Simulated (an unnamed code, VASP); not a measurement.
**WSe2 in VASP and in the unnamed code**

```xyz
3
Lattice="3.3144 0.0331 0.0000 -1.6285 2.8538 0.0000 0.0000 0.0000 31.2378" Properties=species:S:1:pos:R:3 pbc="T T T"
W     0.0145    1.9137    9.0000
Se    1.6691    0.9733   10.6609
Se    1.6691    0.9733    7.3391
```

Change from the starting cell: shear_xy strain +2.0%.

Alike in both runs: task single point; functional PBE; k mesh 12 × 12 × 1; occupations fermi-dirac, width 0.02 eV; no spin polarisation.

|  | VASP | unnamed code |
| --- | --- | --- |
| version | VASP 6.6.1 | unnamed code |
| potentials or method | VASP PAW PBE potentials, release 64 (W_sv, Se) | plane waves, PAW |
| plane-wave cutoff (eV) | 520 | 420 |
| valence electrons in the cell | 26 | 46 |

|  | VASP | unnamed code | unnamed code less VASP |
| --- | --- | --- | --- |
| gap on the k mesh at the Fermi level (eV) | 1.53 | 1.53 | +0.003 |
| rms of the force components (eV/Å) | 0.182 | 0.160 | -0.0223 |

Atom by atom the forces differ by 0.022 eV/Å (rms over components). VASP's potentials hold 26 valence electrons a cell and the unnamed code's 46, so a difference there can come from the potentials and not from the codes.

Spin-orbit coupling is off throughout.

Cost of the runs:

|  | VASP | unnamed code |
| --- | --- | --- |
| wall time | not given | 22 s |
| run on | 1 core | 2 threads |
| processor | virtual AMD Turin | AMD EPYC 7R13 (Zen 3) |
| launch command | `mpirun -np 1 vasp_std > vasp.out` | `dft run input.yaml --threads 2 --pin off --max-ram 20275MiB --backend cpu --events-out ev --progress --plain --runs-dir out` |

Each run was timed once on a host shared with other jobs, which can slow it. A run may also have computed things that aren't shown. The unnamed code was a development build. These times show the scale of the cost.
